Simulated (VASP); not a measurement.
# CdI2 (P-3m1) in VASP: further runs

CdI2 is run at these levels: r2SCAN, PBE+D3(BJ); tasks: single point.

Program: VASP 6.6.1. These are calculated values, not measurements. Logs are shortened: lines on timing, memory, paths and dates and some standing lists are left out, and cuts for length are marked.

## 1. The cell of the first run

The structure is trigonal, space group P-3m1 (No. 164). Conventional cell: a = 4.248 Å, b = 4.248 Å, c = 41.327 Å, α = 90.00°, β = 90.00°, γ = 120.00°. Within 3.9 Å of Cd (site symmetry 3m) lie 6 I at 2.99 to 3.00 Å. Cd (site symmetry 3m) has 6 I at 2.99 to 3.00 Å within 3.9 Å. Cd (site symmetry 3m) has 6 I at 3.00 Å within 3.9 Å. I (site symmetry 3m) has 3 Cd at 3.00 Å within 3.9 Å. I (site symmetry 3m) has 3 Cd at 3.00 Å within 3.9 Å. I (site symmetry 3m) has 3 Cd at 3.00 Å within 3.9 Å. Within 3.9 Å of I (site symmetry 3m) lie 3 Cd at 2.99 Å. I (site symmetry 3m) has 3 Cd at 3.00 Å within 3.9 Å.

## 2. Single point, r2SCAN

File POSCAR:

```
CdI2
1.0
    4.2484898927      0.0000000000      0.0000000000
   -2.1242449464      3.6793001748      0.0000000000
    0.0000000000      0.0000000000     41.3274580292
Cd I
6 12
Direct
    0.3333333333      0.6666666667      0.2500194046
    0.0000000000      0.0000000000      0.4166950351
    0.0000000000      0.0000000000      0.0833423211
    0.0000000000      0.0000000000      0.5833049649
    0.0000000000      0.0000000000      0.9166576789
    0.6666666667      0.3333333333      0.7499805954
    0.6666666667      0.3333333333      0.3751050847
    0.3333333333      0.6666666667      0.1249315736
    0.6666666667      0.3333333333      0.8750684264
    0.3333333333      0.6666666667      0.9582458579
    0.6666666667      0.3333333333      0.5417230362
    0.3333333333      0.6666666667      0.4582769638
    0.3333333333      0.6666666667      0.7915704823
    0.6666666667      0.3333333333      0.2084295177
    0.0000000000      0.0000000000      0.7083989929
    0.3333333333      0.6666666667      0.6248949153
    0.0000000000      0.0000000000      0.2916010071
    0.6666666667      0.3333333333      0.0417541421
```

File INCAR.step1:

```
ALGO     = Normal         # electronic algorithm
EDIFF    = 1E-5           # SCF threshold, eV
ENCUT    = 550            # plane-wave cutoff, eV
GGA      = PE             # functional
GGA_COMPAT= False        
ISMEAR   = 0              # smearing method
KPAR     = 4            
LASPH    = True           # aspherical terms in the spheres
LCHARG   = False          # write CHGCAR
LREAL    = False          # projectors in reciprocal space
LWAVE    = True           # write WAVECAR
NBANDS   = 93             # bands
NELM     = 120            # most SCF steps
PREC     = Accurate       # precision mode
SIGMA    = 0.01           # smearing width, eV
```

File INCAR.step2:

```
ALGO     = Normal         # electronic algorithm
EDIFF    = 1E-6           # SCF threshold, eV
ENCUT    = 550            # plane-wave cutoff, eV
GGA_COMPAT= False        
ISIF     = 2              # what is computed and relaxed
ISMEAR   = 0              # smearing method
ISTART   = 1            
KPAR     = 4            
LASPH    = True           # aspherical terms in the spheres
LCHARG   = True           # write CHGCAR
LMIXTAU  = True         
LREAL    = False          # projectors in reciprocal space
LVHAR    = True         
LWAVE    = False          # write WAVECAR
METAGGA  = R2SCAN         # meta-GGA
NBANDS   = 93             # bands
NELM     = 120            # most SCF steps
PREC     = Accurate       # precision mode
SIGMA    = 0.01           # smearing width, eV
```

File KPOINTS:

```
k-points
0
Gamma
  12 12 1
```

Potentials or basis: VASP PAW PBE potentials, release 64 (Cd, I).

Run with:

```
$ cat potpaw_PBE.64/Cd/POTCAR potpaw_PBE.64/I/POTCAR > POTCAR
$ cp INCAR.step1 INCAR
$ mpirun -np 4 vasp_std > vasp.out
$ cp INCAR.step2 INCAR
$ mpirun -np 4 vasp_std > vasp.out
```

OUTCAR:

```text
EDIFF = 1E-6
   ENCUT = 550
   ISIF = 2
   ISMEAR = 0
   ISTART = 1
   LASPH = True
   LREAL = False
   METAGGA = R2SCAN
   NELM = 120
   PREC = Accurate

 ion  position               nearest neighbor table
   1  0.333  0.667  0.250-  17 2.99  17 2.99  17 2.99  14 3.00  14 3.00  14 3.00
   2  0.000  0.000  0.417-  12 2.99  12 2.99  12 2.99   7 3.00   7 3.00   7 3.00
   3  0.000  0.000  0.083-  18 3.00  18 3.00  18 3.00   8 3.00   8 3.00   8 3.00
   4  0.000  0.000  0.583-  11 2.99  11 2.99  11 2.99  16 3.00  16 3.00  16 3.00
   5  0.000  0.000  0.917-  10 3.00  10 3.00  10 3.00   9 3.00   9 3.00   9 3.00
   6  0.667  0.333  0.750-  15 2.99  15 2.99  15 2.99  13 3.00  13 3.00  13 3.00
   7  0.667  0.333  0.375-   2 3.00   2 3.00   2 3.00
   8  0.333  0.667  0.125-   3 3.00   3 3.00   3 3.00
   9  0.667  0.333  0.875-   5 3.00   5 3.00   5 3.00
  10  0.333  0.667  0.958-   5 3.00   5 3.00   5 3.00
  11  0.667  0.333  0.542-   4 2.99   4 2.99   4 2.99
  12  0.333  0.667  0.458-   2 2.99   2 2.99   2 2.99
  13  0.333  0.667  0.792-   6 3.00   6 3.00   6 3.00
  14  0.667  0.333  0.208-   1 3.00   1 3.00   1 3.00
  15  0.000  0.000  0.708-   6 2.99   6 2.99   6 2.99
  16  0.333  0.667  0.625-   4 3.00   4 3.00   4 3.00
  17  0.000  0.000  0.292-   1 2.99   1 2.99   1 2.99
  18  0.667  0.333  0.042-   3 3.00   3 3.00   3 3.00

  LATTYP: Found a hexagonal cell.
 ALAT       =     4.2484898927
 C/A-ratio  =     9.7275641635

  Lattice vectors:

 A1 = (   4.2484898927,   0.0000000000,   0.0000000000)
 A2 = (  -2.1242449464,   3.6793001748,   0.0000000000)
 A3 = (   0.0000000000,   0.0000000000,  41.3274580292)

Analysis of symmetry for initial positions (statically):
=====================================================================
 Subroutine PRICEL returns:
 Original cell was already a primitive cell.

 Routine SETGRP: Setting up the symmetry group for a
 hexagonal supercell.

 Subroutine GETGRP returns: Found 12 space group operations
 (whereof 12 operations were pure point group operations)
 out of a pool of 24 trial point group operations.

The static configuration has the point symmetry D_3d.

Analysis of symmetry for dynamics (positions and initial velocities):
=====================================================================
 Subroutine PRICEL returns:
 Original cell was already a primitive cell.

 Routine SETGRP: Setting up the symmetry group for a
 hexagonal supercell.

 Subroutine GETGRP returns: Found 12 space group operations
 (whereof 12 operations were pure point group operations)
 out of a pool of 24 trial point group operations.

The dynamic configuration has the point symmetry D_3d.

 Subroutine INISYM returns: Found 12 space group operations
 (whereof 12 operations are pure point group operations),
 and found     1 'primitive' translations

----------------------------------------------------------------------------------------

                                     Primitive cell

  volume of cell :     646.0089

  direct lattice vectors                    reciprocal lattice vectors
     4.248489893  0.000000000  0.000000000     0.235377752  0.135895408  0.000000000
    -2.124244946  3.679300175  0.000000000     0.000000000  0.271790817  0.000000000
     0.000000000  0.000000000 41.327458029     0.000000000  0.000000000  0.024196988

  length of vectors
     4.248489893  4.248489893 41.327458029     0.271790817  0.271790817  0.024196988

  position of ions in fractional coordinates (direct lattice)
     0.333333333  0.666666667  0.250019405
     0.000000000  0.000000000  0.416695035
     0.000000000  0.000000000  0.083342321
     0.000000000  0.000000000  0.583304965
     0.000000000  0.000000000  0.916657679
     0.666666667  0.333333333  0.749980595
[... 10 lines left out ...]
     0.000000000  0.000000000  0.291601007
     0.666666667  0.333333333  0.041754142

  ion indices of the primitive-cell ions
   primitive index   ion index
                 1           1
                 2           2
                 3           3
                 4           4
                 5           5
                 6           6
[... 10 lines left out ...]
                17          17
                18          18

----------------------------------------------------------------------------------------

 KPOINTS: k-points

Automatic generation of k-mesh.
 Grid dimensions read from file:
 generate k-points for:   12   12    1

 Generating k-lattice:

  Cartesian coordinates                     Fractional coordinates (reciprocal lattice)
     0.019614813  0.011324617  0.000000000     0.083333333  0.000000000  0.000000000
     0.000000000  0.022649235  0.000000000     0.000000000  0.083333333  0.000000000
     0.000000000  0.000000000  0.024196988     0.000000000  0.000000000  1.000000000

  Length of vectors
     0.022649235  0.022649235  0.024196988

  Shift w.r.t. Gamma in fractional coordinates (k-lattice)
     0.000000000  0.000000000  0.000000000

 Subroutine IBZKPT returns following result:
 ===========================================

 Found     19 irreducible k-points:

 Following reciprocal coordinates:
            Coordinates               Weight
  0.000000  0.000000  0.000000      1.000000
  0.083333  0.000000  0.000000      6.000000
  0.166667  0.000000  0.000000      6.000000
  0.250000 -0.000000  0.000000      6.000000
  0.333333  0.000000  0.000000      6.000000
  0.416667  0.000000  0.000000      6.000000
[... 11 lines left out ...]
  0.333333  0.250000  0.000000     12.000000
  0.333333  0.333333  0.000000      2.000000
   k-points           NKPTS =     19   k-points in BZ     NKDIM =     19   number of bands    NBANDS=     93
   number of dos      NEDOS =    301   number of ions     NIONS =     18
   total plane-waves  NPLWV = 327680
   dimension x,y,z NGX =    32 NGY =   32 NGZ =  320
   dimension x,y,z NGXF=    64 NGYF=   64 NGZF=  640
   ions per type =               6  12
   NGX,Y,Z   is equivalent  to a cutoff of  12.52, 12.52, 12.87 a.u.
   NGXF,Y,Z  is equivalent  to a cutoff of  25.04, 25.04, 25.74 a.u.
 SYSTEM =  unknown system
   PREC   = accura    normal or accurate (medium, high low for compatibility)
   ISTART =      1    job   : 0-new  1-cont  2-samecut
   ICHARG =      0    charge: 1-file 2-atom 10-const
   ISPIN  =      1    spin polarized calculation?
   LNONCOLLINEAR =      F non collinear calculations
   LSORBIT =      F    spin-orbit coupling
   LASPH  =      T    aspherical Exc in radial PAW
   ENCUT  =  550.0 eV  40.42 Ry    6.36 a.u.   8.12  8.12 79.03*2*pi/ulx,y,z
   NELM   =    120;   NELMIN=  2; NELMDL=  0     # of ELM steps
   EDIFF  = 0.1E-05   stopping-criterion for ELM
   LREAL  =      F    real-space projection
[... 7 lines left out ...]
   TEBEG  =    0.0;   TEEND  =   0.0 temperature during run
   PSTRESS=    0.0 pullay stress
   NELECT =     156.0000    total number of electrons
   NUPDOWN=      -1.0000    fix difference up-down
   EMIN   =  10.00;   EMAX   =-10.00  energy-range for DOS
   EFERMI =   0.00;   METHOD = LEGACY
   ISMEAR =     0;   SIGMA  =   0.01  broadening in eV -4-tet -1-fermi 0-gaus
   EFERMI_NEDOS =   21; number of points for ismear=-14 and -15
   IALGO  =     38    algorithm
   IMIX   =      4    mixing-type and parameters
     AMIX     =   0.40;   BMIX     =  1.00
     AMIX_MAG =   1.60;   BMIX_MAG =  1.00
  volume/ion in A,a.u.               =      35.89       242.19
  Fermi-wavevector in a.u.,A,eV,Ry     =   1.019460  1.926500 14.140518  1.039299
  Thomas-Fermi vector in A             =   2.152975
   LORBIT       =      0    0 simple, 1 ext, 2 COOP (PROOUT), +10 PAW based schemes
   METAGGA = R2SCAN    functional components
   LHFCALC =     F    Hartree Fock is set to
   AEXX    =    0.0000 exact exchange contribution
   IVDW    =     0    specifies the selected vdW correction
   LEPSILON=     F    determine dielectric tensor
   LRPA    =     F    only Hartree local field effects (RPA)
 non-spin polarized calculation
 Gauss-broadening in eV      SIGMA  =   0.01
  energy-cutoff  :      550.00
  volume of cell :      646.01
 maximum number of plane-waves:     18968
   NGX = 17   NGY = 17   NGZ =159

 number of electron     155.9999995 magnetization

 Free energy of the ion-electron system (eV)
  ---------------------------------------------------
  ext. energy  EPLUGINS =         0.00000000
  ---------------------------------------------------
  free energy    TOTEN  =      -428.13576535 eV

  energy without entropy =     -428.13576535  energy(sigma->0) =     -428.13576535

 E-fermi :   1.7585     XC(G=0):  -8.9723

 val. band max:        1.6592911038   @ k =   0.1667   0.0000   0.0000
 cond. band min:       4.3610040451   @ k =   0.5000  -0.0000   0.0000
 fundamental gap:      2.7017129414
 Fermi energy:         1.7585151697

 k-point     1 :       0.0000    0.0000    0.0000
  band No.  band energies     occupation
      1     -10.7989      2.00000
      2     -10.7655      2.00000
      3     -10.7652      2.00000
      4     -10.6811      2.00000
      5     -10.6806      2.00000
      6     -10.6186      2.00000
[... 82 lines left out ...]
     89       6.7862      0.00000
     90       6.8017      0.00000

 k-point     2 :       0.0833    0.0000    0.0000
  band No.  band energies     occupation
      1     -10.7628      2.00000
      2     -10.7301      2.00000
      3     -10.7298      2.00000
      4     -10.6474      2.00000
      5     -10.6469      2.00000
      6     -10.5856      2.00000
[... 1570 lines left out ...]
     89       8.1620      0.00000
     90       8.2209      0.00000

 k-point    19 :       0.3333    0.3333    0.0000
  band No.  band energies     occupation
      1     -10.0426      2.00000
      2     -10.0426      2.00000
      3     -10.0420      2.00000
      4     -10.0420      2.00000
      5     -10.0385      2.00000
      6     -10.0385      2.00000
[... 82 lines left out ...]
     89       8.1624      0.00000
     90       8.1997      0.00000
 [bands above 90 left out]

------------------------ aborting loop because EDIFF is reached ----------------------------------------

  FORCE on cell =-STRESS in cart. coord.  units (eV):
  Direction    XX          YY          ZZ          XY          YZ          ZX
  --------------------------------------------------------------------------------------
  -------------------------------------------------------------------------------------
  Total        3.7998553      3.7998553      3.7501025     -0.0000000     -0.0000000      0.0000000
  in kB        9.4240838      9.4240838      9.3006909     -0.0000000     -0.0000000      0.0000000
  external PRESSURE =       9.3829528 kB  Pullay stress =       0.0000000 kB

 VOLUME and BASIS-vectors are now :
 -----------------------------------------------------------------------------
  energy-cutoff  :      550.00
  volume of cell :      646.01
      direct lattice vectors                 reciprocal lattice vectors
     4.248489893  0.000000000  0.000000000     0.235377752  0.135895408  0.000000000
    -2.124244946  3.679300175  0.000000000     0.000000000  0.271790817  0.000000000
     0.000000000  0.000000000 41.327458029     0.000000000  0.000000000  0.024196988

 POSITION                                       TOTAL-FORCE (eV/Angst)
 -----------------------------------------------------------------------------------
     -0.00000      2.45287     10.33267        -0.000000      0.000000     -0.000249
      0.00000      0.00000     17.22095         0.000000     -0.000000     -0.000966
      0.00000      0.00000      3.44433        -0.000000      0.000000      0.000120
      0.00000      0.00000     24.10651        -0.000000      0.000000      0.000966
      0.00000      0.00000     37.88313        -0.000000     -0.000000     -0.000120
      2.12424      1.22643     30.99479        -0.000000     -0.000000      0.000249
[... 10 lines left out ...]
      0.00000      0.00000     12.05113        -0.000000     -0.000000      0.019721
      2.12424      1.22643      1.72559        -0.000000     -0.000000     -0.019211
 -----------------------------------------------------------------------------------
    total drift:                               -0.000000     -0.000000      0.000000

  FREE ENERGIE OF THE ION-ELECTRON SYSTEM (eV)
  ---------------------------------------------------
  free  energy   TOTEN  =      -428.1357653478 eV

  energy  without entropy=     -428.1357653478  energy(sigma->0) =     -428.13576535
```

Run time: 23 min. Hardware: 4 MPI ranks of AMD EPYC 9R45 (Zen 5), shared host; peak memory 1.4 GiB.

Results:

| Quantity | Value |
| --- | --- |
| Free energy | -428.1358 eV |
| Pressure | 0.9 GPa |
| Largest force | 0.020 eV/Å |
| Band gap on the k mesh | 2.70 eV (least direct gap 2.84 eV) |

Forces in eV/Å, atoms in the order of the input:
```
Cd   0.000  0.000  0.000
Cd   0.000  0.000 -0.001
Cd   0.000  0.000  0.000
Cd   0.000  0.000  0.001
Cd   0.000  0.000  0.000
Cd   0.000  0.000  0.000
I    0.000  0.000 -0.019
I    0.000  0.000  0.019
I    0.000  0.000 -0.019
I    0.000  0.000  0.019
I    0.000  0.000 -0.019
I    0.000  0.000  0.019
I    0.000  0.000  0.019
I    0.000  0.000 -0.019
I    0.000  0.000 -0.020
I    0.000  0.000  0.019
I    0.000  0.000  0.020
I    0.000  0.000 -0.019
```

Caveat: the PAW data sets were made with another functional, which shifts forces and pressure a little; spin-orbit coupling is left out, which moves the levels of the heavy elements. A k mesh can miss the band edges.

## 3. Single point, PBE+D3(BJ)

This run uses another cell than the first one, of 35.45 Å³/atom.

File INCAR:

```
SYSTEM = CdI2
  PREC = Accurate
  ENCUT = 500
  EDIFF = 1E-6
  ISMEAR = -1
  SIGMA = 0.02
  LREAL = .False.
  LASPH = .True.
  NELM = 120
  ALGO = Normal
  ISIF = 2
  LWAVE = .False.
  LCHARG = .False.
  GGA = PE
  IVDW = 12
  NBANDS = 93
  GGA_COMPAT = .False.
```

File KPOINTS:

```
regular mesh
0
Gamma
  6 6 1
  0 0 0
```

File POSCAR:

```
CdI2
1.0
    4.2408662633      0.0000000000      0.0000000000
   -2.1204331317      3.6726979181      0.0000000000
    0.0000000000      0.0000000000     40.9710127833
Cd I
6 12
Direct
    0.3333333333      0.6666666667      0.2500284280
    0.0000000000      0.0000000000      0.4167026802
    0.0000000000      0.0000000000      0.0833021074
    0.0000000000      0.0000000000      0.5832973198
    0.0000000000      0.0000000000      0.9166978926
    0.6666666667      0.3333333333      0.7499715720
    0.6666666667      0.3333333333      0.3744382260
    0.3333333333      0.6666666667      0.1255597022
    0.6666666667      0.3333333333      0.8744402978
    0.3333333333      0.6666666667      0.9589513894
    0.6666666667      0.3333333333      0.5410498076
    0.3333333333      0.6666666667      0.4589501924
    0.3333333333      0.6666666667      0.7922345165
    0.6666666667      0.3333333333      0.2077654835
    0.0000000000      0.0000000000      0.7077238679
    0.3333333333      0.6666666667      0.6255617740
    0.0000000000      0.0000000000      0.2922761321
    0.6666666667      0.3333333333      0.0410486106
```

Potentials or basis: VASP PAW PBE potentials, release 64 (Cd, I).

Run with:

```
$ cat potpaw_PBE.64/Cd/POTCAR potpaw_PBE.64/I/POTCAR > POTCAR
$ mpirun -np 1 vasp_std > vasp.out
```

It took 12 min on 1 thread of Oxide Virtual Turin-like, shared host; peak memory 0.71 GiB.

Results (log left out):

- Free energy: -38.9168 eV
- Pressure: 0.1 GPa
- Largest force: 0.018 eV/Å
- Band gap on the k mesh: 2.22 eV (least direct gap 2.36 eV)
- Dispersion energy per atom: -0.335 eV

Forces in eV/Å, atoms in the order of the input:
```
Cd   0.000  0.000  0.001
Cd   0.000  0.000  0.001
Cd   0.000  0.000  0.000
Cd   0.000  0.000 -0.001
Cd   0.000  0.000  0.000
Cd   0.000  0.000 -0.001
I    0.000  0.000 -0.017
I    0.000  0.000  0.017
I    0.000  0.000 -0.017
I    0.000  0.000  0.017
I    0.000  0.000 -0.017
I    0.000  0.000  0.017
I    0.000  0.000  0.018
I    0.000  0.000 -0.018
I    0.000  0.000 -0.017
I    0.000  0.000  0.017
I    0.000  0.000  0.017
I    0.000  0.000 -0.017
```

Levels at points of the mesh, in eV from the valence-band top:
| k point | band 75 | band 76 | band 77 | band 78 | band 79 | band 80 | band 81 | band 82 |
| --- | --- | --- | --- | --- | --- | --- | --- | --- |
| (0.00, 0.00, 0.00) | -0.04 | -0.04 | -0.01 | -0.01 | 2.42 | 2.76 | 2.76 | 3.34 |
| (0.50, 0.00, 0.00) | -0.36 | -0.22 | -0.22 | -0.14 | 2.22 | 2.29 | 2.35 | 2.52 |

Caveat: spin-orbit coupling is left out, which moves the levels of the heavy elements.
